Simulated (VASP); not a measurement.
Runs of VASP 6.6.1 on Al3GaN4. The structure is that of space group P-4m2 (No. 115), or close to it. The cells are those of the table. 

```csv
task,cell,k mesh,cutoff (eV),smearing,gap on the mesh (eV),pressure (GPa),relaxed volume (Å³/atom),largest force (eV/Å)
single point,"a = 3.142, b = 3.142, c = 8.858 Å, 8 atoms",6 × 6 × 2,520,gaussian 0.1 eV,3.22,-0.2,-,0.03
relaxation of cell and atoms,"relaxed from a = 3.142, b = 3.142, c = 8.858 Å, 8 atoms",8 × 8 × 4,600,gaussian 0.02 eV,3.23,0.0,(a),0.01
single point,"a = 3.352, b = 3.352, c = 9.482 Å, 8 atoms",6 × 6 × 2,520,gaussian 0.1 eV,1.78,(b),-,0.91
single point,"a = 3.142, b = 3.142, c = 8.860 Å, 8 atoms",8 × 8 × 4,520,gaussian 0.02 eV,3.22,-0.2,-,0.03
relaxation of cell and atoms,"relaxed from a = 3.352, b = 3.352, c = 9.482 Å, 8 atoms",6 × 6 × 2,600,gaussian 0.1 eV,3.23,-0.1,10.92,0.03
```

Alike in all rows: level PBE; potentials or basis VASP PAW PBE potentials, release 64 (Al, Ga_d, N); no spin polarisation.

**Question.** Estimate the missing entries.

**Answer.** (a) 10.91; (b) -24.7.

Caveats: the volume moved by over 15 % at a fixed basis, so the end points are rough (some runs).

A k mesh can miss the band edges, and the runs leave out spin-orbit coupling on Ga.

Wall-clock times with 8 atoms in the input: PBE single point (3 runs), 48 to 91 s each; PBE cell relaxation (2 runs), 4.9 to 7.7 min each. They ran on one MPI rank of Intel Xeon 6975P-C. Launch command: `mpirun -np 1 vasp_std > vasp.out`. Each time covers all that its run computed. The hosts were shared with other jobs.
